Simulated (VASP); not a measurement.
Set up this calculation in VASP 6.6.1, as the native input.

```yaml
Task: single point
Functional: PBE
Potentials_or_basis: VASP PAW PBE potentials, release 64 (P, Ga_d, As)
Cutoff: 500 eV
k_mesh: 6 × 6 × 4
Occupations: gaussian, width 0.01 eV
Spin: no spin polarisation
Dipole_correction: no
Further_INCAR_settings: ALGO = Normal; EDIFF = 1e-06; NBANDS = 26
```

The structure of Ga2AsP lies in POSCAR:

```
Ga2AsP
1.0
    3.9313280005      0.0000000000      0.0000000000
    0.0000000000      3.9313280005      0.0000000000
    0.0000000000      0.0000000000      5.5531814472
P Ga As
1 2 1
Direct
    0.0000000000      0.0000000000      0.0000000000
    0.0000000000      0.5000000000      0.7585251816
    0.5000000000      0.0000000000      0.2414748184
    0.5000000000      0.5000000000      0.5000000000
```

One way to write it, as run:

INCAR

```
PREC     = Accurate       # precision mode
ENCUT    = 500            # plane-wave cutoff, eV
EDIFF    = 1E-6           # SCF threshold, eV
ISMEAR   = 0              # smearing method
SIGMA    = 0.01           # smearing width, eV
LREAL    = F              # projectors in reciprocal space
LASPH    = T              # aspherical terms in the spheres
NELM     = 120            # most SCF steps
ALGO     = Normal         # electronic algorithm
ISIF     = 2              # what is computed and relaxed
LWAVE    = F              # write WAVECAR
LCHARG   = T              # write CHGCAR
GGA      = PE             # functional
LELF     = T              # ELF
LVHAR    = T            
NBANDS   = 26             # bands
GGA_COMPAT= F
```

KPOINTS

```
regular mesh
0
Gamma
  6 6 4
```

Potentials or basis: VASP PAW PBE potentials, release 64 (P, Ga_d, As).

Run with:

```console
$ cat potpaw_PBE.64/P/POTCAR potpaw_PBE.64/Ga_d/POTCAR potpaw_PBE.64/As/POTCAR > POTCAR
$ mpirun -np 1 vasp_std > vasp.out
```

Results of the run:

The pressure is 2.7 GPa and the largest force is 0.071 eV/Å. The band gap on the k mesh is 1.08 eV.

Wall time 36 s on 1 thread of Intel Xeon 8481C, on a shared host, peak memory 0.22 GiB.
